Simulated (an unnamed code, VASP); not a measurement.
**Sc3As: VASP beside the unnamed code**

Contents of INCAR:

```
SYSTEM = Sc3As
ALGO     = Fast           ! electronic algorithm
EDIFF    = 1E-7           ! SCF threshold, eV
EDIFFG   = -0.01          ! ionic threshold
ENCUT    = 600            ! plane-wave cutoff, eV
GGA      = PE             ! functional
IBRION   = 2              ! ionic algorithm
ISIF     = 3              ! what is computed and relaxed
ISMEAR   = 0              ! smearing method
LASPH    = .True.         ! aspherical terms in the spheres
LCHARG   = .False.        ! write CHGCAR
LREAL    = .False.        ! projectors in reciprocal space
LWAVE    = .False.        ! write WAVECAR
NELM     = 100            ! most SCF steps
NSW      = 100            ! ionic steps
PREC     = Accurate       ! precision mode
SIGMA    = 0.1            ! smearing width, eV
```

File KPOINTS:

```
k-points
0
Gamma
  12 12 12
  0 0 0
```

POSCAR

```
Sc3As
1.0
   -2.8672035062      2.8672035062      2.8672035062
    2.8672035062     -2.8672035062      2.8672035062
    2.8672035062      2.8672035062     -2.8672035062
Sc As
3 1
Direct
    0.0000000000      0.5000000000      0.5000000000
    0.5000000000      0.0000000000      0.5000000000
    0.5000000000      0.5000000000      0.0000000000
    0.0000000000      0.0000000000      0.0000000000
```

Input for the unnamed code:

```yaml
crystal:
  lattice:
    - [-2.8672035062, 2.8672035062, 2.8672035062]
    - [2.8672035062, -2.8672035062, 2.8672035062]
    - [2.8672035062, 2.8672035062, -2.8672035062]
  atoms:
    - { symbol: Sc, position: [0.0, 0.5, 0.5] }
    - { symbol: Sc, position: [0.5, 0.0, 0.5] }
    - { symbol: Sc, position: [0.5, 0.5, 0.0] }
    - { symbol: As, position: [0.0, 0.0, 0.0] }
basis:
  ecutwfc: 420
kpoints:
  mp_grid: { grid: [12, 12, 12] }
hamiltonian:
  xc: pbe
scf:
  occupations: { method: gaussian, width: 0.1 }
output:
  forces: true
  stress: true
  eigenvalues: true
  write_density: true
  write_potential: true
  elf: true
  volumetric_format: npy
relax:
  adjacent_minimum: "off"
  f_tol: 0.01
  max_steps: 80
  cell: { stress_tol: 0.05 }
```

Change from the starting cell: species swapped into the Sb3Au type (Im-3m, No. 229).

Alike in both runs: task relaxation of cell and atoms; functional PBE; k mesh 12 × 12 × 12; occupations gaussian, width 0.1 eV; no spin polarisation.

|  | VASP | unnamed code |
| --- | --- | --- |
| version | VASP 6.6.1 | unnamed code |
| potentials or method | VASP PAW PBE potentials, release 64 (Sc_sv, As) | scalar-relativistic, plane waves, PAW |
| plane-wave cutoff (eV) | 600 | 420 |
| valence electrons in the cell | 38 | 48 |

|  | VASP | unnamed code | unnamed code less VASP |
| --- | --- | --- | --- |
| gap on the k mesh at the Fermi level, each at its own relaxed structure (eV) | none | none | - |
| relaxed volume (Å³/atom) | 23.66 | 23.57 | -0.089 |
| relaxed length of the cell vector where the two differ most in proportion (Å) | 4.972 | 4.966 | -0.0063 |

A gap of «none» marks a metal or a gap that the smearing closes. VASP's potentials hold 38 valence electrons a cell and the unnamed code's 48, so a difference there can come from the potentials and not from the codes.

Time and hardware:

- unnamed code: 13 s of wall time on 1 thread of an Intel Xeon 6975P-C (Granite Rapids), started by `dft run input.yaml --threads 1 --pin off --max-ram 2560MiB --backend cpu --events-out ev --progress --plain --runs-dir out`.

Each time is that of a single run on a shared host, so it is rough. The unnamed code's time covers its whole relaxation, of 2 steps. The unnamed code was a development build. These times show the scale of the cost.
